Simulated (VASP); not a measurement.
Write the native input for VASP 6.6.1 that does the following.

| Property | Result |
| --- | --- |
| Task | single point |
| Functional | r2SCAN |
| Potentials or basis | VASP PAW PBE potentials, release 64 (In_d, As_d) |
| Cutoff | 560 eV |
| k mesh | 8 × 8 × 8 |
| Occupations | fermi-dirac, width 0.02 eV |
| Spin | no spin polarisation |
| Dipole correction | no |
| Further INCAR settings | ALGO = Normal; EDIFF = 1e-06; NBANDS = 21 |

InAs:

```
In As
1.0
     0.06500    3.05850    3.05850
     3.05850    0.06500    3.05850
     3.05850    3.05850    0.06500
In As
1 1
Direct
  0.00177 0.00177 0.00177
  0.24823 0.24823 0.24823
```

This cell differs from its parent crystal: epitaxial 111 strain -2.0%.

One way to write it, as run:

POSCAR

```
InAs
1.0
    0.0650020454      3.0585007089      3.0585007089
    3.0585007089      0.0650020454      3.0585007089
    3.0585007089      3.0585007089      0.0650020454
In As
1 1
Direct
    0.0017717275      0.0017717275      0.0017717275
    0.2482282725      0.2482282725      0.2482282725
```

INCAR.step1

```
SYSTEM = InAs
PREC = Accurate ; ENCUT = 560
ISMEAR = -1 ; SIGMA = 0.02
LREAL = .False. ; LASPH = .True.
NELM = 120 ; NBANDS = 21
GGA = PE ; ALGO = Normal
EDIFF = 1E-5 ; LWAVE = .True.
LCHARG = .False. ; GGA_COMPAT = .False.
```

INCAR.step2

```
SYSTEM = InAs
PREC = Accurate ; ENCUT = 560
EDIFF = 1E-6 ; ISMEAR = -1
SIGMA = 0.02 ; LREAL = .False.
LASPH = .True. ; NELM = 120
ALGO = Normal ; ISIF = 2
LWAVE = .False. ; LCHARG = .False.
METAGGA = R2SCAN ; LMIXTAU = .True.
NBANDS = 21 ; ISTART = 1
GGA_COMPAT = .False.
```

KPOINTS

```
Automatic mesh
0
Gamma
  8 8 8
  0 0 0
```

Potentials or basis: VASP PAW PBE potentials, release 64 (In_d, As_d).

The run is started by

```console
$ cat potpaw_PBE.64/In_d/POTCAR potpaw_PBE.64/As_d/POTCAR > POTCAR
$ cp INCAR.step1 INCAR
$ mpirun -np 1 vasp_std > vasp.out
$ cp INCAR.step2 INCAR
$ mpirun -np 1 vasp_std > vasp.out
```

It gave:

```
Pressure               : 1.8 GPa
Band gap on the k mesh : 0.14 eV
```

Caveat: the cell differs from its parent crystal (epitaxial 111 strain -2.0%); semilocal functionals underestimate gaps, and a narrow one can read as zero; the PAW data sets were made with another functional, which shifts forces and pressure a little; spin-orbit coupling is left out, which moves the levels of the heavy elements.

Wall time 3.2 min on 1 thread of Intel(R) Xeon(R) Platinum 8375C CPU @ 2.90GHz (Ice Lake) (shared host), peak memory 0.27 GiB.
